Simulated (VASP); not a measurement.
# B32P32H (a cell with a defect) in VASP: further runs, part 2 of 2

VASP 6.6.1. The steps go on from the part before.

### 3 Single point, PBEsol, collinear spin

File INCAR:

```
SYSTEM = B32P32H
ALGO = Normal ; EDIFF = 1E-6
ENCUT = 420 ; GGA = PS
GGA_COMPAT = .False. ; ISIF = 2
ISMEAR = -1 ; ISPIN = 2
LASPH = .True. ; LCHARG = .False.
LORBIT = 11 ; LREAL = Auto
LWAVE = .False. ; MAGMOM = 0 0 0 0 0 0 0 0.091 0 0.091 0 0 0 0 0 0 0 0 0.091 0 0 0 0 0 0 0 0 0 0.091 0 0 0 0 0 0 0 0 0 0 0 0.091 0.091 0 0 0 0 0 0 0.091 0 0.091 0 0 0 0 0 0.091 0 0 0 0.091 0 0 0 0.091
NBANDS = 170 ; NELM = 200
PREC = Accurate ; SIGMA = 0.05
```

File KPOINTS:

```
k-points
0
Gamma
  1 1 1
  0 0 0
```

File POSCAR:

```
B32P32H
1.0
    9.0403780000      0.0000000000      0.0000000000
    0.0000000000      9.0403780000      0.0000000000
    0.0000000000      0.0000000000      9.0403780000
B P H
32 32 1
Direct
    0.0005800000      0.0005020000      0.0000900000
    0.0006400000      0.0006090000      0.5001040000
    0.0006700000      0.5006220000      0.0001360000
    0.9991270000      0.5010690000      0.5006340000
    0.5006310000      0.0006540000      0.0000860000
    0.5010370000      0.9992160000      0.5005210000
    0.5011050000      0.5010960000      0.9986210000
    0.5005030000      0.5005110000      0.4999330000
    0.2502300000      0.2502200000      0.9994250000
    0.2511800000      0.2512500000      0.4993540000
    0.2505110000      0.7506850000      0.9999100000
    0.2501730000      0.7508910000      0.5000740000
    0.7507280000      0.2504600000      0.9998880000
    0.7508810000      0.2502070000      0.4999810000
    0.7505870000      0.7505370000      0.9999390000
    0.7506280000      0.7505940000      0.4999250000
    0.2503210000      0.9999670000      0.2497910000
    0.2503330000      0.0003320000      0.7501770000
    0.2514510000      0.4994890000      0.2509580000
    0.2501950000      0.5005370000      0.7503950000
    0.7506680000      0.0002830000      0.2498980000
    0.7505740000      0.0004280000      0.7500650000
    0.7508580000      0.5005250000      0.2496860000
    0.7505690000      0.5003690000      0.7500780000
    0.9999540000      0.2501510000      0.2497390000
    0.0002880000      0.2504100000      0.7501700000
    0.0004100000      0.7506260000      0.2499590000
    0.0003790000      0.7505600000      0.7501240000
    0.4998030000      0.2511850000      0.2506720000
    0.5005270000      0.2501510000      0.7502910000
    0.5005680000      0.7508620000      0.2496310000
    0.5003910000      0.7506130000      0.7501090000
    0.1259550000      0.1258660000      0.1254020000
    0.1256450000      0.1256620000      0.6261990000
    0.1257260000      0.6266380000      0.1251980000
    0.1255950000      0.6258680000      0.6253930000
    0.6267080000      0.1256650000      0.1251690000
    0.6259060000      0.1256050000      0.6253550000
    0.6259060000      0.6258740000      0.1250860000
    0.6260070000      0.6260080000      0.6255300000
    0.3764590000      0.3762370000      0.1226820000
    0.3758150000      0.3758710000      0.6266430000
    0.3759610000      0.8758680000      0.1250940000
    0.3757440000      0.8756160000      0.6255840000
    0.8758920000      0.3759130000      0.1250920000
    0.8755110000      0.3757320000      0.6256200000
    0.8758510000      0.8757910000      0.1253400000
    0.8759470000      0.8759050000      0.6252480000
    0.3763420000      0.1234460000      0.3758300000
    0.3758980000      0.1255680000      0.8752780000
    0.3758930000      0.6272820000      0.3753550000
    0.3757470000      0.6260760000      0.8750570000
    0.8758300000      0.1255540000      0.3754090000
    0.8758600000      0.1258070000      0.8753780000
    0.8755410000      0.6260630000      0.3752750000
    0.8758640000      0.6256920000      0.8754040000
    0.1231550000      0.3762450000      0.3759640000
    0.1256000000      0.3759210000      0.8753400000
    0.1256120000      0.8758550000      0.3754100000
    0.1258460000      0.8757750000      0.8753760000
    0.6271340000      0.3758270000      0.3752880000
    0.6260680000      0.3757130000      0.8750520000
    0.6260650000      0.8755410000      0.3752620000
    0.6257370000      0.8758870000      0.8753840000
    0.3581860000      0.3609270000      0.3577460000
```

Potentials or basis: VASP PAW PBE potentials, release 64 (B, P, H).

On the command line:

```sh
$ cat potpaw_PBE.64/B/POTCAR potpaw_PBE.64/P/POTCAR potpaw_PBE.64/H/POTCAR > POTCAR
$ mpirun -np 1 vasp_gam > vasp.out
```

OUTCAR:

```text
SYSTEM = B32P32H
   EDIFF = 1E-6
   ENCUT = 420
   GGA = PS
   ISIF = 2
   ISMEAR = -1
   ISPIN = 2
   LASPH = .True.
   LORBIT = 11
   LREAL = Auto
   NELM = 200
   PREC = Accurate

 ion  position               nearest neighbor table
   1  0.001  0.001  0.000-  47 1.96  60 1.96  54 1.96  33 1.96
   2  0.001  0.001  0.500-  59 1.95  53 1.95  48 1.95  34 1.96
   3  0.001  0.501  0.000-  58 1.95  45 1.95  56 1.96  35 1.96
   4  0.999  0.501  0.501-  57 1.95  46 1.95  55 1.95  36 1.96
   5  0.501  0.001  0.000-  50 1.95  43 1.95  64 1.96  37 1.96
   6  0.501  0.999  0.501-  49 1.95  44 1.95  63 1.95  38 1.96
[... 56 lines left out ...]
  63  0.626  0.876  0.375-   6 1.95  16 1.95  21 1.96  31 1.96
  64  0.626  0.876  0.875-   5 1.96  22 1.96  15 1.96  32 1.96
  65  0.358  0.361  0.358-

  LATTYP: Found a simple cubic cell.
 ALAT       =     9.0403780000

  Lattice vectors:

 A1 = (   9.0403780000,   0.0000000000,   0.0000000000)
 A2 = (   0.0000000000,   9.0403780000,   0.0000000000)
 A3 = (   0.0000000000,   0.0000000000,   9.0403780000)

Analysis of symmetry for initial positions (statically):
=====================================================================
 Subroutine PRICEL returns:
 Original cell was already a primitive cell.

 Routine SETGRP: Setting up the symmetry group for a
 simple cubic supercell.

 Subroutine GETGRP returns: Found  1 space group operations
 (whereof  1 operations were pure point group operations)
 out of a pool of 48 trial point group operations.

The static configuration has the point symmetry C_1 .

Analysis of symmetry for dynamics (positions and initial velocities):
=====================================================================
 Subroutine PRICEL returns:
 Original cell was already a primitive cell.

 Routine SETGRP: Setting up the symmetry group for a
 simple cubic supercell.

 Subroutine GETGRP returns: Found  1 space group operations
 (whereof  1 operations were pure point group operations)
 out of a pool of 48 trial point group operations.

[... 415 lines left out ...]

 spin component 2

 k-point     1 :       0.0000    0.0000    0.0000
  band No.  band energies     occupation
      1      -8.0388      1.00000
      2      -6.6593      1.00000
      3      -6.5147      1.00000
      4      -6.5139      1.00000
      5      -6.5015      1.00000
      6      -6.5011      1.00000
[... 132 lines left out ...]
    139       9.3164      0.00000
    140       9.3166      0.00000
 [bands above 140 left out]

------------------------ aborting loop because EDIFF is reached ----------------------------------------

  FORCE on cell =-STRESS in cart. coord.  units (eV):
  Direction    XX          YY          ZZ          XY          YZ          ZX
  --------------------------------------------------------------------------------------
  -------------------------------------------------------------------------------------
  Total       10.6638822     10.6462083     10.6684432     -1.3416605     -1.3245893     -1.4439440
  in kB       23.1241699     23.0858448     23.1340603     -2.9093331     -2.8723148     -3.1311306
  external PRESSURE =      23.1146917 kB  Pullay stress =       0.0000000 kB

 VOLUME and BASIS-vectors are now :
 -----------------------------------------------------------------------------
  energy-cutoff  :      420.00
  volume of cell :      738.86
      direct lattice vectors                 reciprocal lattice vectors
     9.040378000  0.000000000  0.000000000     0.110614844  0.000000000  0.000000000
     0.000000000  9.040378000  0.000000000     0.000000000  0.110614844  0.000000000
     0.000000000  0.000000000  9.040378000     0.000000000  0.000000000  0.110614844

 POSITION                                       TOTAL-FORCE (eV/Angst)
 -----------------------------------------------------------------------------------
      0.00524      0.00454      0.00081         0.026130      0.028391      0.024267
      0.00579      0.00551      4.52113         0.005103      0.009096      0.081380
      0.00606      4.52581      0.00123         0.004162      0.080986      0.006311
      9.03249      4.52985      4.52592        -0.015364      0.014061      0.011662
      4.52589      0.00591      0.00078         0.080111      0.004464      0.007348
      4.52956      9.03329      4.52490         0.017755     -0.007568      0.019058
[... 57 lines left out ...]
      5.65690      7.91835      7.91380        -0.064241     -0.046121     -0.044379
      3.23814      3.26292      3.23416         0.078592      0.087658      0.079646
 -----------------------------------------------------------------------------------
    total drift:                                0.023307      0.024492      0.002740

  FREE ENERGIE OF THE ION-ELECTRON SYSTEM (eV)
  ---------------------------------------------------
  free  energy   TOTEN  =      -431.1892929826 eV

  energy  without entropy=     -431.1139499740  energy(sigma->0) =     -431.15162148

 total charge

# of ion       s       p       d       tot
------------------------------------------
    1        0.654   1.302   0.000   1.956
    2        0.653   1.304   0.000   1.957
    3        0.653   1.304   0.000   1.957
    4        0.654   1.308   0.000   1.962
    5        0.653   1.304   0.000   1.957
    6        0.654   1.308   0.000   1.962
[... 57 lines left out ...]
   64        0.981   1.594   0.000   2.575
   65        0.434   0.021   0.000   0.455
--------------------------------------------------
tot         52.826  92.617   0.000 145.443

 magnetization (x)

# of ion       s       p       d       tot
------------------------------------------
    1        0.000  -0.000   0.000   0.000
    2       -0.000  -0.000   0.000  -0.000
    3       -0.000  -0.000   0.000  -0.001
    4        0.001   0.003   0.000   0.004
    5       -0.000  -0.000   0.000  -0.000
    6        0.001   0.003   0.000   0.004
[... 57 lines left out ...]
   64        0.000   0.000   0.000   0.000
   65        0.150   0.001   0.000   0.152
--------------------------------------------------
tot          0.240   0.109   0.000   0.349
```

OSZICAR:

```text
N       E                     dE             d eps       ncg     rms          rms(c)
DAV:   1     0.150083029837E+04    0.15008E+04   -0.11404E+05   680   0.121E+03
DAV:   2    -0.271357657300E+03   -0.17722E+04   -0.16521E+04   968   0.254E+02
DAV:   3    -0.451544320015E+03   -0.18019E+03   -0.17626E+03   840   0.772E+01
DAV:   4    -0.456095568709E+03   -0.45512E+01   -0.45317E+01   848   0.141E+01
DAV:   5    -0.456181168736E+03   -0.85600E-01   -0.85492E-01   824   0.188E+00    0.410E+01
DAV:   6    -0.435046301455E+03    0.21135E+02   -0.40954E+01   744   0.105E+01    0.219E+01
DAV:   7    -0.431392371308E+03    0.36539E+01   -0.10639E+01   824   0.542E+00    0.582E+00
DAV:   8    -0.431184268508E+03    0.20810E+00   -0.91323E-01   804   0.185E+00    0.176E+00
DAV:   9    -0.431186181348E+03   -0.19128E-02   -0.44716E-02   840   0.452E-01    0.761E-01
DAV:  10    -0.431188898256E+03   -0.27169E-02   -0.15255E-02   842   0.233E-01    0.263E-01
DAV:  11    -0.431188931805E+03   -0.33550E-04   -0.40935E-03   808   0.127E-01    0.176E-01
DAV:  12    -0.431189122862E+03   -0.19106E-03   -0.76593E-04   840   0.523E-02    0.107E-01
DAV:  13    -0.431189264705E+03   -0.14184E-03   -0.17182E-04   808   0.297E-02    0.535E-02
DAV:  14    -0.431189290781E+03   -0.26076E-04   -0.40624E-05   784   0.140E-02    0.298E-02
DAV:  15    -0.431189291092E+03   -0.31169E-06   -0.17314E-05   792   0.898E-03    0.113E-02
DAV:  16    -0.431189292646E+03   -0.15536E-05   -0.54104E-06   656   0.447E-03    0.677E-03
DAV:  17    -0.431189292983E+03   -0.33665E-06   -0.24501E-07   456   0.111E-03
   1 F= -.43118929E+03 E0= -.43115162E+03  d E =-.753430E-01  mag=     0.7708
```

Wall time 4.8 min (1 thread of Intel Xeon (Emerald Rapids), shared host); peak memory 0.66 GiB.

Results:

- Free energy: -431.1893 eV
- Pressure: 2.3 GPa
- Largest force: 0.232 eV/Å
- Net moment: 0.77 μB per cell
- Site moments: B +0.00, -0.00, +0.01 (each value once); P +0.00, +0.01, +0.02 (each value once); H +0.15 μB
- Valence electrons inside the program's atomic spheres: B 1.96, 1.94 (each value once); P 2.58, 2.57 (each value once); H 0.46

Forces in eV/Å, atoms in the order of the input:
```
B    0.026  0.028  0.024
B    0.005  0.009  0.081
B    0.004  0.081  0.006
B   -0.015  0.014  0.012
B    0.080  0.004  0.007
B    0.018 -0.008  0.019
B    0.012  0.011 -0.011
B   -0.094 -0.087 -0.085
B    0.064  0.062 -0.061
B    0.140  0.141 -0.067
B    0.043  0.066  0.010
B    0.061  0.113  0.037
B    0.065  0.045  0.008
B    0.104  0.056  0.046
B    0.049  0.056  0.025
B    0.049  0.056  0.080
B    0.060 -0.057  0.060
B    0.058  0.010  0.074
B    0.155 -0.072  0.156
B    0.059  0.039  0.109
B    0.072  0.015  0.055
B    0.055  0.027  0.054
B    0.115  0.038  0.059
B    0.054  0.079  0.062
B   -0.059  0.069  0.059
B    0.020  0.052  0.075
B    0.007  0.072  0.049
B    0.036  0.048  0.048
B   -0.059  0.146  0.139
B    0.041  0.063  0.115
B    0.039  0.115  0.063
B    0.077  0.053  0.050
P   -0.035 -0.037 -0.031
P   -0.087 -0.088 -0.076
P   -0.086 -0.077 -0.087
P   -0.035 -0.026 -0.023
P   -0.074 -0.091 -0.087
P   -0.030 -0.036 -0.034
P   -0.028 -0.031 -0.034
P   -0.023 -0.024 -0.029
P   -0.065 -0.069 -0.014
P   -0.017 -0.017 -0.135
P   -0.056 -0.016 -0.005
P   -0.075 -0.037 -0.052
P   -0.019 -0.058 -0.001
P   -0.030 -0.070 -0.058
P   -0.032 -0.043  0.005
P   -0.052 -0.047 -0.067
P   -0.075 -0.008 -0.068
P   -0.063 -0.002 -0.016
P   -0.019 -0.132 -0.014
P   -0.068 -0.045 -0.032
P   -0.019 -0.007 -0.064
P   -0.042  0.005 -0.040
P   -0.029 -0.049 -0.073
P   -0.042 -0.065 -0.045
P   -0.011 -0.072 -0.065
P   -0.009 -0.064 -0.021
P   -0.004 -0.022 -0.058
P    0.000 -0.038 -0.036
P   -0.134 -0.017 -0.021
P   -0.049 -0.070 -0.036
P   -0.050 -0.032 -0.075
P   -0.064 -0.046 -0.044
H    0.079  0.088  0.080
```

Caveat: the k points lie up to 0.70 Å⁻¹ apart; the PAW data sets were made with another functional, which shifts forces and pressure a little.
